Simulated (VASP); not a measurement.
# AlAs (F-43m) in VASP: a series of runs, part 2 of 2

VASP 6.6.1. Earlier steps stand in the parts before.

## 4. Single point, PBEsol

This run uses another cell than the first one, of 20.46 Å³/atom.

Contents of INCAR:

```
SYSTEM = AlAs
PREC = Accurate
ENCUT = 500
EDIFF = 1E-6
ISMEAR = -1
SIGMA = 0.05
LREAL = .False.
LASPH = .True.
NELM = 120
ALGO = Normal
ISIF = 2
LWAVE = .False.
LCHARG = .True.
GGA = PS
LELF = .True.
LVHAR = .True.
NBANDS = 11
GGA_COMPAT = .False.
```

Contents of KPOINTS:

```
Automatic mesh
0
Gamma
  8 8 8
  0 0 0
```

Contents of POSCAR:

```
AlAs
1.0
    0.0000000000      2.7348889126      2.7348889126
    2.7348889126      0.0000000000      2.7348889126
    2.7348889126      2.7348889126      0.0000000000
As Al
1 1
Direct
    0.7500000000      0.7500000000      0.7500000000
    0.0000000000      0.0000000000      0.0000000000
```

Potentials or basis: VASP PAW PBE potentials, release 64 (As, Al).

Launch:

```bash
$ cat potpaw_PBE.64/As/POTCAR potpaw_PBE.64/Al/POTCAR > POTCAR
$ mpirun -np 1 vasp_std > vasp.out
```

OUTCAR:

```text
SYSTEM = AlAs
   PREC = Accurate
   ENCUT = 500
   EDIFF = 1E-6
   ISMEAR = -1
   LREAL = .False.
   LASPH = .True.
   NELM = 120
   ISIF = 2
   GGA = PS

 ion  position               nearest neighbor table
   1  0.750  0.750  0.750-   2 2.37   2 2.37   2 2.37   2 2.37
   2  0.000  0.000  0.000-   1 2.37   1 2.37   1 2.37   1 2.37

  LATTYP: Found a face centered cubic cell.
 ALAT       =     5.4697778252

  Lattice vectors:

 A1 = (   0.0000000000,   2.7348889126,   2.7348889126)
 A2 = (   2.7348889126,   0.0000000000,   2.7348889126)
 A3 = (   2.7348889126,   2.7348889126,   0.0000000000)

Analysis of symmetry for initial positions (statically):
=====================================================================
 Subroutine PRICEL returns:
 Original cell was already a primitive cell.

 Routine SETGRP: Setting up the symmetry group for a
 face centered cubic supercell.

 Subroutine GETGRP returns: Found 24 space group operations
 (whereof 24 operations were pure point group operations)
 out of a pool of 48 trial point group operations.

The static configuration has the point symmetry T_d .

Analysis of symmetry for dynamics (positions and initial velocities):
[... 163 lines left out ...]
 Fermi energy:         5.2885752536

 k-point     1 :       0.0000    0.0000    0.0000
  band No.  band energies     occupation
      1      -7.7817      2.00000
      2       4.7211      1.99998
      3       4.7211      1.99998
      4       4.7211      1.99998
      5       7.5310      0.00000
      6       9.1613      0.00000
      7       9.1613      0.00000
      8       9.1613      0.00000
      9      13.9154      0.00000
     10      13.9154      0.00000
     11      14.0259      0.00000
[... 309 lines left out ...]
 k-point    24 :      -0.3750    0.2500    0.1250
  band No.  band energies     occupation
      1      -5.7899      2.00000
      2      -0.9759      2.00000
      3       1.7398      2.00000
      4       2.9817      2.00000
      5       8.5004      0.00000
      6       9.0479      0.00000
      7      11.7715      0.00000
      8      12.7176      0.00000
      9      13.4700      0.00000
     10      16.0645      0.00000
     11      17.6097      0.00000

 [... further k-points ...]
[... 5 lines left out ...]
  --------------------------------------------------------------------------------------
  -------------------------------------------------------------------------------------
  Total        2.6791373      2.6791373      2.6791373      0.0000000      0.0000000      0.0000000
  in kB      104.9195678    104.9195678    104.9195678      0.0000000      0.0000000      0.0000000
  external PRESSURE =     104.9195678 kB  Pullay stress =       0.0000000 kB

 VOLUME and BASIS-vectors are now :
 -----------------------------------------------------------------------------
  energy-cutoff  :      500.00
  volume of cell :       40.91
      direct lattice vectors                 reciprocal lattice vectors
     0.000000000  2.734888913  2.734888913    -0.182822782  0.182822782  0.182822782
     2.734888913  0.000000000  2.734888913     0.182822782 -0.182822782  0.182822782
     2.734888913  2.734888913  0.000000000     0.182822782  0.182822782 -0.182822782

 POSITION                                       TOTAL-FORCE (eV/Angst)
 -----------------------------------------------------------------------------------
      4.10233      4.10233      4.10233        -0.000000     -0.000000     -0.000000
      0.00000      0.00000      0.00000         0.000000      0.000000      0.000000
 -----------------------------------------------------------------------------------
    total drift:                               -0.000000     -0.000000     -0.000000

  FREE ENERGIE OF THE ION-ELECTRON SYSTEM (eV)
  ---------------------------------------------------
  free  energy   TOTEN  =        -9.9180453849 eV

  energy  without entropy=       -9.9180451601  energy(sigma->0) =       -9.91804527
```

stdout:

```text
POSCAR found type information on POSCAR AsAl
 POSCAR found :  2 types and       2 ions
 scaLAPACK will be used
 -----------------------------------------------------------------------------
|                                                                             |
|                                                                             |
|     You enforced a specific xc type in the INCAR file but a different       |
|     I HOPE YOU KNOW WHAT YOU ARE DOING!                                     |
|                                                                             |
 -----------------------------------------------------------------------------

 LDA part: xc-table for (Slater+PW92), standard interpolation
 POSCAR, INCAR and KPOINTS ok, starting setup
 FFT: planning ... GRIDC
 FFT: planning ... GRID_SOFT
 FFT: planning ... GRID
 WAVECAR not read
 entering main loop
```

It took 12 s on 1 thread of Intel Xeon Platinum 8488C (Sapphire Rapids), shared host; peak memory 0.15 GiB.

What came out:

| Property | Result |
| --- | --- |
| Free energy | -9.9180 eV |
| Pressure | 10.5 GPa |
| Band gap on the k mesh | 1.12 eV (least direct gap 2.81 eV) |

Levels at points of the mesh, in eV from the valence-band top:
| k point | band 1 | band 2 | band 3 | band 4 | band 5 | band 6 | band 7 | band 8 | band 9 |
| --- | --- | --- | --- | --- | --- | --- | --- | --- | --- |
| (0.00, 0.00, 0.00) | -12.50 | 0.00 | 0.00 | 0.00 | 2.81 | 4.44 | 4.44 | 4.44 | 9.19 |
| (0.50, 0.00, 0.00) | -10.82 | -6.09 | -0.90 | -0.90 | 2.48 | 4.69 | 4.69 | 7.75 | 11.96 |
| (0.50, 0.50, 0.00) | -10.17 | -5.83 | -2.43 | -2.43 | 1.12 | 2.21 | 11.07 | 11.07 | 12.86 |

Caveat: the cell stands under pressure; the PAW data sets were made with another functional, which shifts forces and pressure a little.

## 5. Summary

```csv
cell,gap on the mesh (eV),pressure (GPa)
"a = 3.693 Å, angles 60.0°, 2 atoms",0.80,30.9
"a = 3.769 Å, angles 60.0°, 2 atoms",0.95,20.7
"a = 3.868 Å, angles 60.0°, 2 atoms",1.12,10.5
```

Alike in all rows: task single point; level PBEsol; potentials or basis VASP PAW PBE potentials, release 64 (As, Al); no spin polarisation; k mesh 8 × 8 × 8; cutoff (eV) 500; smearing fermi-dirac 0.05 eV.

Caveats: the cell stands under pressure; the PAW data sets were made with another functional, which shifts forces and pressure a little.

Total energies depend on the potentials used, so only differences within one code and one set of settings carry meaning.
